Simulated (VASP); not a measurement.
# Si (Fd-3m) in VASP: vibrations by perturbation theory with PBE

Aim: the vibrations by perturbation theory of Si with PBE.

Program: VASP 6.6.1. These are calculated values, not measurements. Logs are shortened: lines on timing, memory, paths and dates and some standing lists are left out, and cuts for length are marked.

## 1. The cell of the first run

It takes space group Fd-3m (No. 227, cubic). The conventional cell has a = 5.427 Å, b = 5.427 Å, c = 5.427 Å, α = 90.00°, β = 90.00°, γ = 90.00°. Si (site symmetry -43m) has 4 Si at 2.35 Å within 3.1 Å.

## 2. Vibrations by perturbation theory, PBE

The input, INCAR:

```
SYSTEM = Si
PREC = Accurate
ENCUT = 500
EDIFF = 1E-8
ISMEAR = 0
SIGMA = 0.01
LREAL = .False.
LASPH = .True.
NELM = 120
ALGO = Normal
ISIF = 2
LWAVE = .False.
LCHARG = .True.
GGA = PE
IBRION = 8
NSW = 1
GGA_COMPAT = .False.
```

The input, KPOINTS:

```
Automatic mesh
0
Gamma
  3 3 3
  0 0 0
```

The input, POSCAR:

```
Si
1.0
    0.0000000000      2.7135600000      2.7135600000
    2.7135600000      0.0000000000      2.7135600000
    2.7135600000      2.7135600000      0.0000000000
Si
2
Direct
    0.7500000000      0.7500000000      0.7500000000
    0.5000000000      0.5000000000      0.5000000000
```

Potentials or basis: VASP PAW PBE potentials, release 64 (Si).

Launch:

```sh
cat potpaw_PBE.64/Si/POTCAR > POTCAR
mpirun -np 1 vasp_std > vasp.out
```

OUTCAR:

```text
SYSTEM = Si
   PREC = Accurate
   ENCUT = 500
   EDIFF = 1E-8
   ISMEAR = 0
   LREAL = .False.
   LASPH = .True.
   NELM = 120
   ISIF = 2
   GGA = PE
   IBRION = 8
   NSW = 1

 ion  position               nearest neighbor table
   1  0.750  0.750  0.750-   2 2.35   2 2.35   2 2.35   2 2.35
   2  0.500  0.500  0.500-   1 2.35   1 2.35   1 2.35   1 2.35

  LATTYP: Found a face centered cubic cell.
 ALAT       =     5.4271200000

  Lattice vectors:

 A1 = (   0.0000000000,   2.7135600000,   2.7135600000)
 A2 = (   2.7135600000,   0.0000000000,   2.7135600000)
 A3 = (   2.7135600000,   2.7135600000,   0.0000000000)

Analysis of symmetry for initial positions (statically):
=====================================================================
 Subroutine PRICEL returns:
 Original cell was already a primitive cell.

 Routine SETGRP: Setting up the symmetry group for a
 face centered cubic supercell.

 Subroutine GETGRP returns: Found 48 space group operations
 (whereof 24 operations were pure point group operations)
 out of a pool of 48 trial point group operations.

The static configuration has the point symmetry T_d .
 The point group associated with its full space group is O_h .

Analysis of symmetry for dynamics (positions and initial velocities):
=====================================================================
 Subroutine PRICEL returns:
 Original cell was already a primitive cell.

 Routine SETGRP: Setting up the symmetry group for a
 face centered cubic supercell.

 Subroutine GETGRP returns: Found 48 space group operations
 (whereof 24 operations were pure point group operations)
 out of a pool of 48 trial point group operations.

The dynamic configuration has the point symmetry T_d .
 The point group associated with its full space group is O_h .

 Subroutine INISYM returns: Found 48 space group operations
 (whereof 24 operations are pure point group operations),
 and found     1 'primitive' translations

----------------------------------------------------------------------------------------

                                     Primitive cell

  volume of cell :      39.9621

  direct lattice vectors                    reciprocal lattice vectors
     0.000000000  2.713560000  2.713560000    -0.184259792  0.184259792  0.184259792
     2.713560000  0.000000000  2.713560000     0.184259792 -0.184259792  0.184259792
     2.713560000  2.713560000  0.000000000     0.184259792  0.184259792 -0.184259792

  length of vectors
     3.837553354  3.837553354  3.837553354     0.319147321  0.319147321  0.319147321

  position of ions in fractional coordinates (direct lattice)
     0.750000000  0.750000000  0.750000000
     0.500000000  0.500000000  0.500000000

  ion indices of the primitive-cell ions
   primitive index   ion index
                 1           1
                 2           2

----------------------------------------------------------------------------------------

 KPOINTS: Automatic mesh

Automatic generation of k-mesh.
 Grid dimensions read from file:
 generate k-points for:    3    3    3

 Generating k-lattice:

  Cartesian coordinates                     Fractional coordinates (reciprocal lattice)
    -0.061419931  0.061419931  0.061419931     0.333333333  0.000000000  0.000000000
     0.061419931 -0.061419931  0.061419931     0.000000000  0.333333333  0.000000000
     0.061419931  0.061419931 -0.061419931     0.000000000  0.000000000  0.333333333

  Length of vectors
     0.106382440  0.106382440  0.106382440

  Shift w.r.t. Gamma in fractional coordinates (k-lattice)
     0.000000000  0.000000000  0.000000000

 Subroutine IBZKPT returns following result:
 ===========================================

 Found      4 irreducible k-points:

 Following reciprocal coordinates:
            Coordinates               Weight
  0.000000  0.000000  0.000000      1.000000
  0.333333  0.000000  0.000000      8.000000
  0.333333  0.333333  0.000000      6.000000
 -0.333333  0.333333  0.000000     12.000000
   k-points           NKPTS =      4   k-points in BZ     NKDIM =      4   number of bands    NBANDS=      8
   number of dos      NEDOS =    301   number of ions     NIONS =      2
   total plane-waves  NPLWV =  21952
   dimension x,y,z NGX =    28 NGY =   28 NGZ =   28
   dimension x,y,z NGXF=    56 NGYF=   56 NGZF=   56
   ions per type =               2
   NGX,Y,Z   is equivalent  to a cutoff of  12.13, 12.13, 12.13 a.u.
   NGXF,Y,Z  is equivalent  to a cutoff of  24.26, 24.26, 24.26 a.u.
 SYSTEM =  Si
   PREC   = accura    normal or accurate (medium, high low for compatibility)
   ISTART =      0    job   : 0-new  1-cont  2-samecut
   ICHARG =      2    charge: 1-file 2-atom 10-const
   ISPIN  =      1    spin polarized calculation?
   LNONCOLLINEAR =      F non collinear calculations
   LSORBIT =      F    spin-orbit coupling
   LASPH  =      T    aspherical Exc in radial PAW
   ENCUT  =  500.0 eV  36.75 Ry    6.06 a.u.   7.00  7.00  7.00*2*pi/ulx,y,z
   NELM   =    120;   NELMIN=  2; NELMDL= -5     # of ELM steps
   EDIFF  = 0.1E-07   stopping-criterion for ELM
   LREAL  =      F    real-space projection
   EDIFFG = 0.1E-06   stopping-criterion for IOM
   NSW    =      1    number of steps for IOM
   IBRION =      8    ionic relax: 0-MD 1-quasi-New 2-CG
   NFREE  =      0    steps in history (QN), initial steepest desc. (CG)
   ISIF   =      2    stress and relaxation
   ISYM   =      2    0-nonsym 1-usesym 2-fastsym
   POTIM  = 0.5000    time-step for ionic-motion
   TEBEG  =    0.0;   TEEND  =   0.0 temperature during run
   PSTRESS=    0.0 pullay stress
   NELECT =       8.0000    total number of electrons
   NUPDOWN=      -1.0000    fix difference up-down
   EMIN   =  10.00;   EMAX   =-10.00  energy-range for DOS
   EFERMI =   0.00;   METHOD = LEGACY
   ISMEAR =     0;   SIGMA  =   0.01  broadening in eV -4-tet -1-fermi 0-gaus
   EFERMI_NEDOS =   21; number of points for ismear=-14 and -15
   IALGO  =     38    algorithm
   IMIX   =      4    mixing-type and parameters
     AMIX     =   0.40;   BMIX     =  1.00
     AMIX_MAG =   1.60;   BMIX_MAG =  1.00
  volume/ion in A,a.u.               =      19.98       134.84
  Fermi-wavevector in a.u.,A,eV,Ry     =   0.957684  1.809760 12.478691  0.917158
  Thomas-Fermi vector in A             =   2.086724
   LORBIT       =      0    0 simple, 1 ext, 2 COOP (PROOUT), +10 PAW based schemes
   GGA     = PE    functional components
   LHFCALC =     F    Hartree Fock is set to
   AEXX    =    0.0000 exact exchange contribution
   IVDW    =     0    specifies the selected vdW correction
   LEPSILON=     F    determine dielectric tensor
   LRPA    =     F    only Hartree local field effects (RPA)
 non-spin polarized calculation
 Gauss-broadening in eV      SIGMA  =   0.01
  energy-cutoff  :      500.00
  volume of cell :       39.96
 maximum number of plane-waves:      1018
   NGX = 13   NGY = 13   NGZ = 13

--------------------------------------- Ionic step        1  -------------------------------------------

 number of electron       8.0000001 magnetization

 Free energy of the ion-electron system (eV)
  ---------------------------------------------------
  ext. energy  EPLUGINS =         0.00000000
  ---------------------------------------------------
  free energy    TOTEN  =       -10.22491562 eV

  energy without entropy =      -10.22491562  energy(sigma->0) =      -10.22491562

 E-fermi :   6.0180     XC(G=0):  -9.3494

 val. band max:        5.9546341177   @ k =   0.0000   0.0000   0.0000
 cond. band min:       6.6411298557   @ k =   0.3333   0.3333   0.0000
 fundamental gap:      0.6864957380
 Fermi energy:         6.0179555763

 k-point     1 :       0.0000    0.0000    0.0000
  band No.  band energies     occupation
      1      -6.0374      2.00000
      2       5.9546      2.00000
      3       5.9546      2.00000
      4       5.9546      2.00000
      5       8.4758      0.00000
      6       8.4758      0.00000
      7       8.4758      0.00000
      8       9.3600      0.00000

 k-point     2 :       0.3333    0.0000    0.0000
  band No.  band energies     occupation
      1      -4.6551      2.00000
      2       0.5985      2.00000
      3       4.9441      2.00000
      4       4.9441      2.00000
      5       7.7102      0.00000
      6       9.4158      0.00000
      7       9.4158      0.00000
      8      13.8149      0.00000

 k-point     3 :       0.3333    0.3333    0.0000
  band No.  band energies     occupation
      1      -4.1264      2.00000
      2       0.9395      2.00000
      3       3.5129      2.00000
      4       3.5129      2.00000
      5       6.6411      0.00000
      6       7.8989      0.00000
      7      13.2082      0.00000
      8      13.2082      0.00000

 k-point     4 :      -0.3333    0.3333    0.0000
  band No.  band energies     occupation
      1      -2.7581      2.00000
      2      -0.8293      2.00000
      3       1.5016      2.00000
      4       3.8221      2.00000
      5       7.4798      0.00000
      6      11.7350      0.00000
      7      12.4011      0.00000
      8      13.0300      0.00000

------------------------ aborting loop because EDIFF is reached ----------------------------------------

  FORCE on cell =-STRESS in cart. coord.  units (eV):
  Direction    XX          YY          ZZ          XY          YZ          ZX
  --------------------------------------------------------------------------------------
  -------------------------------------------------------------------------------------
  Total        1.0363441      1.0363441      1.0363441      0.0000000     -0.0000000      0.0000000
  in kB       41.5495439     41.5495439     41.5495439      0.0000000     -0.0000000      0.0000000
  external PRESSURE =      41.5495439 kB  Pullay stress =       0.0000000 kB

 VOLUME and BASIS-vectors are now :
 -----------------------------------------------------------------------------
  energy-cutoff  :      500.00
  volume of cell :       39.96
      direct lattice vectors                 reciprocal lattice vectors
     0.000000000  2.713560000  2.713560000    -0.184259792  0.184259792  0.184259792
     2.713560000  0.000000000  2.713560000     0.184259792 -0.184259792  0.184259792
     2.713560000  2.713560000  0.000000000     0.184259792  0.184259792 -0.184259792

 POSITION                                       TOTAL-FORCE (eV/Angst)
 -----------------------------------------------------------------------------------
      4.07034      4.07034      4.07034        -0.000000     -0.000000     -0.000000
      2.71356      2.71356      2.71356         0.000000      0.000000      0.000000
 -----------------------------------------------------------------------------------
    total drift:                                0.000000      0.000000     -0.000000

  FREE ENERGIE OF THE ION-ELECTRON SYSTEM (eV)
  ---------------------------------------------------
  free  energy   TOTEN  =       -10.2249156154 eV

  energy  without entropy=      -10.2249156154  energy(sigma->0) =      -10.22491562

[... ionic steps 2 to 3 ...]

--------------------------------------- Ionic step        4  -------------------------------------------

 Free energy of the ion-electron system (eV)
  ---------------------------------------------------
  ---------------------------------------------------
  free energy    TOTEN  =        -0.01764848 eV

  energy without entropy =       -0.01764848

------------------------ aborting loop because EDIFF is reached ----------------------------------------

 INTERNAL STRAIN TENSOR  FOR ION    1  DIRECTION 1   (eV/Angst):
 -----------------------------------------------------------------------------
     0.00118 -0.00000  0.00000
     0.00000  0.00011 -9.44292
     0.00000 -9.44292  0.00011

 INTERNAL STRAIN TENSOR FOR ION    2 for displacements in x,y,z  (eV/Angst):
          X           Y           Z          XY          YZ          ZX
  --------------------------------------------------------------------------------
  x     0.00000     0.00000     0.00000    -0.00000     9.44292     0.00000
  y     0.00000     0.00000     0.00000     0.00000    -0.00000     9.44292
  z     0.00000     0.00000     0.00000     9.44292     0.00000    -0.00000

 SECOND DERIVATIVES (NOT SYMMETRIZED)
 ------------------------------------
               1X          1Y          1Z          2X          2Y          2Z
  1X   -14.965988    0.000000    0.000000   14.965988    0.000000    0.000000
  1Y     0.000000  -14.965988    0.000000    0.000000   14.965988    0.000000
  1Z     0.000000    0.000000  -14.965988    0.000000    0.000000   14.965988
  2X    14.965988    0.000000    0.000000  -14.965988    0.000000    0.000000
  2Y     0.000000   14.965988    0.000000    0.000000  -14.965988    0.000000
  2Z     0.000000    0.000000   14.965988    0.000000    0.000000  -14.965988

 Eigenvectors and eigenvalues of the dynamical matrix
 ----------------------------------------------------

   1 f  =   16.139171 THz   101.405399 2PiTHz  538.344782 cm-1    66.746216 meV
             X         Y         Z           dx          dy          dz
      4.070340  4.070340  4.070340     0.000000   -0.707107    0.000000
      2.713560  2.713560  2.713560     0.000000    0.707107    0.000000

   2 f  =   16.139171 THz   101.405399 2PiTHz  538.344782 cm-1    66.746216 meV
             X         Y         Z           dx          dy          dz
      4.070340  4.070340  4.070340    -0.707107    0.000000    0.000000
      2.713560  2.713560  2.713560     0.707107    0.000000    0.000000

   3 f  =   16.139171 THz   101.405399 2PiTHz  538.344782 cm-1    66.746216 meV
             X         Y         Z           dx          dy          dz
      4.070340  4.070340  4.070340     0.000000    0.000000   -0.707107
      2.713560  2.713560  2.713560     0.000000    0.000000    0.707107

   4 f  =    0.000000 THz     0.000000 2PiTHz    0.000000 cm-1     0.000000 meV
             X         Y         Z           dx          dy          dz
      4.070340  4.070340  4.070340     0.707107    0.000000    0.000000
      2.713560  2.713560  2.713560     0.707107    0.000000    0.000000

   5 f  =    0.000000 THz     0.000000 2PiTHz    0.000000 cm-1     0.000000 meV
             X         Y         Z           dx          dy          dz
      4.070340  4.070340  4.070340     0.000000    0.707107    0.000000
      2.713560  2.713560  2.713560     0.000000    0.707107    0.000000

   6 f  =    0.000000 THz     0.000000 2PiTHz    0.000000 cm-1     0.000000 meV
             X         Y         Z           dx          dy          dz
      4.070340  4.070340  4.070340     0.000000    0.000000    0.707107
      2.713560  2.713560  2.713560     0.000000    0.000000    0.707107

--------------------------------------------------------------------------------------------------------

 ELASTIC MODULI CONTR FROM IONIC RELAXATION (kBar)
 Direction    XX          YY          ZZ          XY          YZ          ZX
 --------------------------------------------------------------------------------
 XX           0.0000      0.0000      0.0000      0.0000      0.0000      0.0000
 YY           0.0000      0.0000      0.0000      0.0000      0.0000      0.0000
 ZZ           0.0000      0.0000      0.0000      0.0000      0.0000      0.0000
 XY           0.0000      0.0000      0.0000   -238.8744      0.0000      0.0000
 YZ           0.0000      0.0000      0.0000      0.0000   -238.8744      0.0000
 ZX           0.0000      0.0000      0.0000      0.0000      0.0000   -238.8744
 --------------------------------------------------------------------------------
```

Wall time 19 s (1 thread of Intel Xeon (Emerald Rapids), shared host); peak memory 0.15 GiB.

What came out:

```yaml
Highest_phonon_frequency_at_Γ: 538 cm⁻¹
```

Phonon frequencies in cm⁻¹ (negative: imaginary):
```tsv
q point	frequencies
(0.000, 0.000, 0.000)	0 0 0 538 538 538
```

Caveat: the k points lie up to 0.67 Å⁻¹ apart; the cell stands under pressure or tension, which shifts response properties.
